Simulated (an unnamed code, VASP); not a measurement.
FeGe in VASP and in the unnamed code

```
Ge Fe
1.0
     4.68900    0.00000    0.00000
     0.00000    4.68900    0.00000
     0.00000    0.00000    4.68900
Ge Fe
4 4
Direct
  0.15800 0.34200 0.65800
  0.34200 0.65800 0.15800
  0.65800 0.15800 0.34200
  0.84200 0.84200 0.84200
  0.86500 0.63500 0.36500
  0.63500 0.36500 0.86500
  0.36500 0.86500 0.63500
  0.13500 0.13500 0.13500
```

Alike in both runs: task single point; functional PBEsol; k mesh 5 × 5 × 5; occupations fermi-dirac, width 0.05 eV; collinear spin; fixed moment 12 μB.

```csv
,VASP,unnamed code
version,VASP 6.6.1,unnamed code
potentials or method,"VASP PAW PBE potentials, release 64 (Ge_d, Fe)",unnamed-code PAW
plane-wave cutoff (eV),520,420
valence electrons in the cell,88,120
```

|  | VASP | unnamed code | unnamed code less VASP |
| --- | --- | --- | --- |
| pressure (GPa) | 15.4 | 15.2 | -0.20 |
| rms of the force components (eV/Å) | 0.333 | 0.331 | -0.0018 |
| net moment per atom (μB) | 1.50 | 1.50 | 0.000 |
| size of the moment on the site where the two differ most (μB) | 2.81 | 2.75 | -0.052 |

VASP's potentials were made for PBE, not for PBEsol. Site moments also hang on the region over which each program counts them. Atom by atom the forces differ by 0.002 eV/Å (rms over components). VASP's potentials hold 88 valence electrons a cell and the unnamed code's 120, so a difference there can come from the potentials and not from the codes.

Cost of the runs:

|  | VASP | unnamed code |
| --- | --- | --- |
| wall time | not given | 5.8 s |
| run on | 1 core | 4 threads |
| processor | AMD EPYC 7R13 (Zen 3) | Arm Neoverse V2 |
| launch command | `mpirun -np 1 vasp_std > vasp.out` | `dft run input.yaml --threads 4 --pin off --max-ram 11264MiB --backend cpu --events-out ev --progress --plain --runs-dir out` |

Each time is that of a single run on a shared host, so it is rough. A time includes anything else that the run computed. The unnamed code was a development build. These times show the scale of the cost.
